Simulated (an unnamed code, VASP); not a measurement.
Mn in VASP and in the unnamed code

INCAR

```
ALGO = Normal
EDIFF = 1E-7
EDIFFG = -0.05
ENCUT = 500
GGA = PE
GGA_COMPAT = False
IBRION = 2
ISIF = 3
ISMEAR = 0
ISPIN = 2
LASPH = True
LCHARG = False
LMAXMIX = 4
LORBIT = 11
LREAL = False
LWAVE = False
MAGMOM = 0.59
NELM = 200
NELMIN = 4
NSW = 80
PREC = Accurate
SIGMA = 0.1
```

Contents of KPOINTS:

```
k-points
0
Gamma
  10 10 10
```

Contents of POSCAR:

```
Mn
1.0
    0.0000000000      1.8670867950      1.8670867950
    1.8670867950      0.0000000000      1.8670867950
    1.8670867950      1.8670867950      0.0000000000
Mn
1
Direct
    0.0000000000      0.0000000000      0.0000000000
```

Input for the unnamed code:

```yaml
crystal:
  lattice:
    - [0.0, 1.867086795, 1.867086795]
    - [1.867086795, 0.0, 1.867086795]
    - [1.867086795, 1.867086795, 0.0]
  atoms:
    - { symbol: Mn, position: [0.0, 0.0, 0.0], spin: 0.59 }
basis:
  ecutwfc: 420
kpoints:
  mp_grid: { grid: [10, 10, 10] }
hamiltonian:
  xc: pbe
scf:
  occupations: { method: gaussian, width: 0.1 }
output:
  forces: true
  stress: true
  eigenvalues: true
  populations: true
magnetization:
  spin_polarized: true
relax:
  adjacent_minimum: "off"
  f_tol: 0.05
  max_steps: 60
  cell: { stress_tol: 0.5 }
```

Alike in both runs: task relaxation of cell and atoms; functional PBE; k mesh 10 × 10 × 10; occupations gaussian, width 0.1 eV; collinear spin.

|  | VASP | unnamed code |
| --- | --- | --- |
| version | VASP 6.6.1 | unnamed code |
| potentials or method | VASP PAW PBE potentials, release 64 (Mn_pv), cutoff 500 eV | scalar-relativistic, plane waves, PAW |
| valence electrons in the cell | 13 | 15 |

|  | VASP | unnamed code | unnamed code less VASP |
| --- | --- | --- | --- |
| gap on the k mesh at the Fermi level, each at its own relaxed structure (eV) | none | none | - |
| net moment per atom (μB) | 0.00 | 0.08 | +0.082 |
| size of the moment on the site where the two differ most (μB) | 0.00 | 0.08 | +0.080 |
| relaxed volume (Å³/atom) | 10.74 | 10.75 | +0.009 |
| relaxed cell length with the largest relative difference (Å) | 2.477 | 2.477 | +0.0007 |

Site moments also hang on the region over which each program counts them. A gap of «none» marks a metal or a gap that the smearing closes. VASP's potentials hold 13 valence electrons a cell and the unnamed code's 15, so a difference there can come from the potentials and not from the codes.

Noted on VASP's run: the volume moved by over 15 %.

How long it took:

|  | VASP | unnamed code |
| --- | --- | --- |
| wall time | not given | 8.6 s |
| run on | 1 core | 1 thread |
| processor | Intel Xeon Platinum 8559C (Emerald Rapids) | Arm Neoverse V2 |
| launch command | `mpirun -np 1 vasp_std > vasp.out` | `dft run input.yaml --threads 1 --pin off --max-ram 2560MiB --backend cpu --events-out ev --progress --plain --runs-dir out` |

Each run was timed once on a shared host, so it is rough. The unnamed code's time covers its whole relaxation, of 6 steps. The unnamed code was a development build. These times show the scale of the cost.
